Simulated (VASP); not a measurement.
# ZnO (P6_3mc) in VASP: a series of runs

Runs on ZnO. Level: PBE. Tasks: single point.

Everything below comes from runs of VASP 6.6.1. Logs are shortened: lines on timing, memory, paths and dates and some standing lists are left out, and cuts for length are marked.

## 1. The cell of the first run

It takes space group P6_3mc (No. 186, hexagonal). Conventional cell: a = 3.249 Å, b = 3.249 Å, c = 5.308 Å, α = 90.00°, β = 90.00°, γ = 120.00°. Within 2.6 Å of Zn (site symmetry 3m) lie 4 O at 1.99 Å. O (site symmetry 3m) has 4 Zn at 1.99 Å within 2.6 Å.

## 2. Single point, PBE (z stretched by +2 %, then relaxed in part)

The input, INCAR:

```
SYSTEM = ZnO
  PREC = Accurate
  ENCUT = 600
  EDIFF = 1E-6
  ISMEAR = -1
  SIGMA = 0.02
  LREAL = .FALSE.
  LASPH = .TRUE.
  NELM = 120
  ALGO = Normal
  ISIF = 2
  LWAVE = .FALSE.
  LCHARG = .FALSE.
  GGA = PE
  NBANDS = 26
  GGA_COMPAT = .FALSE.
```

The input, KPOINTS:

```
Automatic mesh
0
G
  11 11 6
  0 0 0
```

The input, POSCAR:

```
ZnO
1.0
    3.2494000000      0.0000000000      0.0000000000
   -1.6247000000      2.8140629471      0.0000000000
    0.0000000000      0.0000000000      5.3078760000
Zn O
2 2
Direct
    0.3333333333      0.6666666667      0.0031707981
    0.6666666667      0.3333333333      0.5031707981
    0.3333333333      0.6666666667      0.3789292019
    0.6666666667      0.3333333333      0.8789292019
```

Potentials or basis: VASP PAW PBE potentials, release 64 (Zn, O).

On the command line:

```console
> cat potpaw_PBE.64/Zn/POTCAR potpaw_PBE.64/O/POTCAR > POTCAR
> mpirun -np 1 vasp_std > vasp.out
```

OUTCAR:

```text
SYSTEM = ZnO
   PREC = Accurate
   ENCUT = 600
   EDIFF = 1E-6
   ISMEAR = -1
   LREAL = .FALSE.
   LASPH = .TRUE.
   NELM = 120
   ISIF = 2
   GGA = PE

 ion  position               nearest neighbor table
   1  0.333  0.667  0.003-   4 1.99   4 1.99   4 1.99   3 1.99
   2  0.667  0.333  0.503-   3 1.99   3 1.99   3 1.99   4 1.99
   3  0.333  0.667  0.379-   2 1.99   2 1.99   2 1.99   1 1.99
   4  0.667  0.333  0.879-   1 1.99   1 1.99   1 1.99   2 1.99

  LATTYP: Found a hexagonal cell.
 ALAT       =     3.2494000000
 C/A-ratio  =     1.6334941835

  Lattice vectors:

 A1 = (   3.2494000000,   0.0000000000,   0.0000000000)
 A2 = (  -1.6247000000,   2.8140629471,   0.0000000000)
 A3 = (   0.0000000000,   0.0000000000,   5.3078760000)

Analysis of symmetry for initial positions (statically):
=====================================================================
 Subroutine PRICEL returns:
 Original cell was already a primitive cell.

 Routine SETGRP: Setting up the symmetry group for a
 hexagonal supercell.

 Subroutine GETGRP returns: Found 12 space group operations
 (whereof  6 operations were pure point group operations)
 out of a pool of 24 trial point group operations.

The static configuration has the point symmetry C_3v.
 The point group associated with its full space group is C_6v.

Analysis of symmetry for dynamics (positions and initial velocities):
=====================================================================
 Subroutine PRICEL returns:
 Original cell was already a primitive cell.

 Routine SETGRP: Setting up the symmetry group for a
 hexagonal supercell.

 Subroutine GETGRP returns: Found 12 space group operations
 (whereof  6 operations were pure point group operations)
 out of a pool of 24 trial point group operations.

The dynamic configuration has the point symmetry C_3v.
 The point group associated with its full space group is C_6v.

 Subroutine INISYM returns: Found 12 space group operations
 (whereof  6 operations are pure point group operations),
 and found     1 'primitive' translations

----------------------------------------------------------------------------------------

                                     Primitive cell

  volume of cell :      48.5353

  direct lattice vectors                    reciprocal lattice vectors
     3.249400000  0.000000000  0.000000000     0.307749123  0.177679039  0.000000000
    -1.624700000  2.814062947  0.000000000     0.000000000  0.355358078  0.000000000
     0.000000000  0.000000000  5.307876000     0.000000000  0.000000000  0.188399277

  length of vectors
     3.249400000  3.249400000  5.307876000     0.355358078  0.355358078  0.188399277

  position of ions in fractional coordinates (direct lattice)
     0.333333333  0.666666667  0.003170798
     0.666666667  0.333333333  0.503170798
     0.333333333  0.666666667  0.378929202
     0.666666667  0.333333333  0.878929202

  ion indices of the primitive-cell ions
   primitive index   ion index
                 1           1
                 2           2
                 3           3
                 4           4

----------------------------------------------------------------------------------------

 KPOINTS: Automatic mesh

Automatic generation of k-mesh.
 Grid dimensions read from file:
 generate k-points for:   11   11    6

 Generating k-lattice:

  Cartesian coordinates                     Fractional coordinates (reciprocal lattice)
     0.027977193  0.016152640  0.000000000     0.090909091  0.000000000  0.000000000
     0.000000000  0.032305280  0.000000000     0.000000000  0.090909091  0.000000000
     0.000000000  0.000000000  0.031399879     0.000000000  0.000000000  0.166666667

  Length of vectors
     0.032305280  0.032305280  0.031399879

  Shift w.r.t. Gamma in fractional coordinates (k-lattice)
     0.000000000  0.000000000  0.000000000

 Subroutine IBZKPT returns following result:
 ===========================================

 Found     64 irreducible k-points:

 Following reciprocal coordinates:
            Coordinates               Weight
  0.000000  0.000000  0.000000      1.000000
  0.090909 -0.000000  0.000000      6.000000
  0.181818  0.000000  0.000000      6.000000
  0.272727  0.000000  0.000000      6.000000
  0.363636 -0.000000  0.000000      6.000000
  0.454545 -0.000000  0.000000      6.000000
[... 16 lines left out ...]
  0.090909  0.090909  0.166667     12.000000
  0.181818  0.090909  0.166667     24.000000
 [... further k-points ...]
   k-points           NKPTS =     64   k-points in BZ     NKDIM =     64   number of bands    NBANDS=     26
   number of dos      NEDOS =    301   number of ions     NIONS =      4
   total plane-waves  NPLWV =  32928
   dimension x,y,z NGX =    28 NGY =   28 NGZ =   42
   dimension x,y,z NGXF=    56 NGYF=   56 NGZF=   84
   ions per type =               2   2
   NGX,Y,Z   is equivalent  to a cutoff of  14.33, 14.33, 13.15 a.u.
   NGXF,Y,Z  is equivalent  to a cutoff of  28.65, 28.65, 26.31 a.u.
 SYSTEM =  ZnO
   PREC   = accura    normal or accurate (medium, high low for compatibility)
   ISTART =      0    job   : 0-new  1-cont  2-samecut
   ICHARG =      2    charge: 1-file 2-atom 10-const
   ISPIN  =      1    spin polarized calculation?
   LNONCOLLINEAR =      F non collinear calculations
   LSORBIT =      F    spin-orbit coupling
   LASPH  =      T    aspherical Exc in radial PAW
   ENCUT  =  600.0 eV  44.10 Ry    6.64 a.u.   6.49  6.49 10.60*2*pi/ulx,y,z
   NELM   =    120;   NELMIN=  2; NELMDL= -5     # of ELM steps
   EDIFF  = 0.1E-05   stopping-criterion for ELM
   LREAL  =      F    real-space projection
   EDIFFG = 0.1E-04   stopping-criterion for IOM
   NSW    =      0    number of steps for IOM
   IBRION =     -1    ionic relax: 0-MD 1-quasi-New 2-CG
   NFREE  =      0    steps in history (QN), initial steepest desc. (CG)
   ISIF   =      2    stress and relaxation
   ISYM   =      2    0-nonsym 1-usesym 2-fastsym
   POTIM  = 0.5000    time-step for ionic-motion
   TEBEG  =    0.0;   TEEND  =   0.0 temperature during run
   PSTRESS=    0.0 pullay stress
   NELECT =      36.0000    total number of electrons
   NUPDOWN=      -1.0000    fix difference up-down
   EMIN   =  10.00;   EMAX   =-10.00  energy-range for DOS
   EFERMI =   0.00;   METHOD = LEGACY
   ISMEAR =    -1;   SIGMA  =   0.02  broadening in eV -4-tet -1-fermi 0-gaus
   EFERMI_NEDOS =   21; number of points for ismear=-14 and -15
   IALGO  =     38    algorithm
   IMIX   =      4    mixing-type and parameters
     AMIX     =   0.40;   BMIX     =  1.00
     AMIX_MAG =   1.60;   BMIX_MAG =  1.00
  volume/ion in A,a.u.               =      12.13        81.88
  Fermi-wavevector in a.u.,A,eV,Ry     =   1.481914  2.800412 29.879345  2.196070
  Thomas-Fermi vector in A             =   2.595765
   LORBIT       =      0    0 simple, 1 ext, 2 COOP (PROOUT), +10 PAW based schemes
   GGA     = PE    functional components
   LHFCALC =     F    Hartree Fock is set to
   AEXX    =    0.0000 exact exchange contribution
   IVDW    =     0    specifies the selected vdW correction
   LEPSILON=     F    determine dielectric tensor
   LRPA    =     F    only Hartree local field effects (RPA)
 non-spin polarized calculation
  energy-cutoff  :      600.00
  volume of cell :       48.54
 maximum number of plane-waves:      1653
 NGX is ok and might be reduce to    28

 number of electron      36.0000000 magnetization

 Free energy of the ion-electron system (eV)
  ---------------------------------------------------
  ext. energy  EPLUGINS =         0.00000000
  ---------------------------------------------------
  free energy    TOTEN  =       -17.85300867 eV

  energy without entropy =      -17.85300867  energy(sigma->0) =      -17.85300867

 E-fermi :   1.4062     XC(G=0): -10.8093

 val. band max:        1.0375271099   @ k =   0.0000   0.0000   0.0000
 cond. band min:       1.7731092154   @ k =   0.0000   0.0000   0.0000
 fundamental gap:      0.7355821055
 Fermi energy:         1.4061504586

 k-point     1 :       0.0000    0.0000    0.0000
  band No.  band energies     occupation
      1     -16.9088      2.00000
      2     -16.2335      2.00000
      3      -4.5707      2.00000
      4      -4.5676      2.00000
      5      -4.5676      2.00000
      6      -4.5169      2.00000
[... 18 lines left out ...]
     25      15.1666      0.00000
     26      15.1666      0.00000

 k-point     2 :       0.0909   -0.0000    0.0000
  band No.  band energies     occupation
      1     -16.8644      2.00000
      2     -16.2130      2.00000
      3      -4.6204      2.00000
      4      -4.5428      2.00000
      5      -4.5405      2.00000
      6      -4.4510      2.00000
[... 18 lines left out ...]
     25      14.8417      0.00000
     26      15.2557      0.00000

 k-point     3 :       0.1818    0.0000    0.0000
  band No.  band energies     occupation
      1     -16.7413      2.00000
      2     -16.1594      2.00000
      3      -4.7333      2.00000
      4      -4.4934      2.00000
      5      -4.4799      2.00000
      6      -4.3887      2.00000
[... 18 lines left out ...]
     25      14.8307      0.00000
     26      15.2793      0.00000

 k-point     4 :       0.2727    0.0000    0.0000
  band No.  band energies     occupation
      1     -16.5684      2.00000
      2     -16.0951      2.00000
      3      -4.8349      2.00000
      4      -4.5015      2.00000
      5      -4.4092      2.00000
      6      -4.2837      2.00000
[... 18 lines left out ...]
     25      14.3623      0.00000
     26      15.0812      0.00000
[... 496 lines left out ...]
      1     -16.2482      2.00000
      2     -16.0519      2.00000
      3      -4.8482      2.00000
      4      -4.6688      2.00000
      5      -4.3116      2.00000
      6      -4.0098      2.00000
[... 18 lines left out ...]
     25      14.1719      0.00000
     26      15.0952      0.00000

 k-point    23 :       0.0909    0.0909    0.1667
  band No.  band energies     occupation
      1     -16.7415      2.00000
      2     -16.2178      2.00000
      3      -4.7175      2.00000
      4      -4.5942      2.00000
      5      -4.4953      2.00000
      6      -4.4607      2.00000
[... 18 lines left out ...]
     25      14.1594      0.00000
     26      15.2039      0.00000

 k-point    24 :       0.1818    0.0909    0.1667
  band No.  band energies     occupation
      1     -16.5983      2.00000
      2     -16.1518      2.00000
      3      -4.8007      2.00000
      4      -4.5919      2.00000
      5      -4.4361      2.00000
      6      -4.3663      2.00000
[... 18 lines left out ...]
     25      13.9795      0.00000
     26      15.4589      0.00000

 [... further k-points ...]

------------------------ aborting loop because EDIFF is reached ----------------------------------------

  FORCE on cell =-STRESS in cart. coord.  units (eV):
  Direction    XX          YY          ZZ          XY          YZ          ZX
  --------------------------------------------------------------------------------------
  -------------------------------------------------------------------------------------
  Total        0.9954581      0.9954581      0.6367465      0.0000000      0.0000000      0.0000000
  in kB       32.8606255     32.8606255     21.0193558      0.0000000      0.0000000      0.0000000
  external PRESSURE =      28.9135356 kB  Pullay stress =       0.0000000 kB

 VOLUME and BASIS-vectors are now :
 -----------------------------------------------------------------------------
  energy-cutoff  :      600.00
  volume of cell :       48.54
      direct lattice vectors                 reciprocal lattice vectors
     3.249400000  0.000000000  0.000000000     0.307749123  0.177679039  0.000000000
    -1.624700000  2.814062947  0.000000000     0.000000000  0.355358078  0.000000000
     0.000000000  0.000000000  5.307876000     0.000000000  0.000000000  0.188399277

 POSITION                                       TOTAL-FORCE (eV/Angst)
 -----------------------------------------------------------------------------------
     -0.00000      1.87604      0.01683        -0.000000      0.000000     -0.007627
      1.62470      0.93802      2.67077        -0.000000     -0.000000     -0.007627
     -0.00000      1.87604      2.01131        -0.000000      0.000000      0.007627
      1.62470      0.93802      4.66525         0.000000      0.000000      0.007627
 -----------------------------------------------------------------------------------
    total drift:                               -0.000000      0.000000     -0.001050

  FREE ENERGIE OF THE ION-ELECTRON SYSTEM (eV)
  ---------------------------------------------------
  free  energy   TOTEN  =       -17.8530086732 eV

  energy  without entropy=      -17.8530086731  energy(sigma->0) =      -17.85300867
```

Wall time 94 s (1 thread of AMD EPYC 7R43 (Zen 3), shared host); peak memory 0.19 GiB.

Results:

- Free energy: -17.8530 eV
- Pressure: 2.9 GPa
- Largest force: 0.008 eV/Å
- Band gap on the k mesh: 0.74 eV

Forces on the atoms (eV/Å):
```
Zn   0.000  0.000 -0.008
Zn   0.000  0.000 -0.008
O    0.000  0.000  0.008
O    0.000  0.000  0.008
```

Stress tensor (GPa, compression positive):
```
3.29 0.00 0.00
0.00 3.29 0.00
0.00 0.00 2.10
```

Levels at points of the mesh, in eV from the valence-band top:
```
           k point  band 14  band 15  band 16  band 17  band 18  band 19  band 20  band 21  band 22  band 23
(0.00, 0.00, 0.00)    -0.77    -0.77    -0.09     0.00     0.00     0.74     5.20     8.03    12.92    12.92
(0.00, 0.00, 0.50)    -2.27    -0.38    -0.38    -0.38    -0.38     3.38     3.38     9.92     9.92    13.21
```

Caveat: the cell differs from its parent crystal (z stretched by +2 %, then relaxed in part); semilocal functionals underestimate gaps, and a narrow one can read as zero.

(Continued in part 2 of 2.)
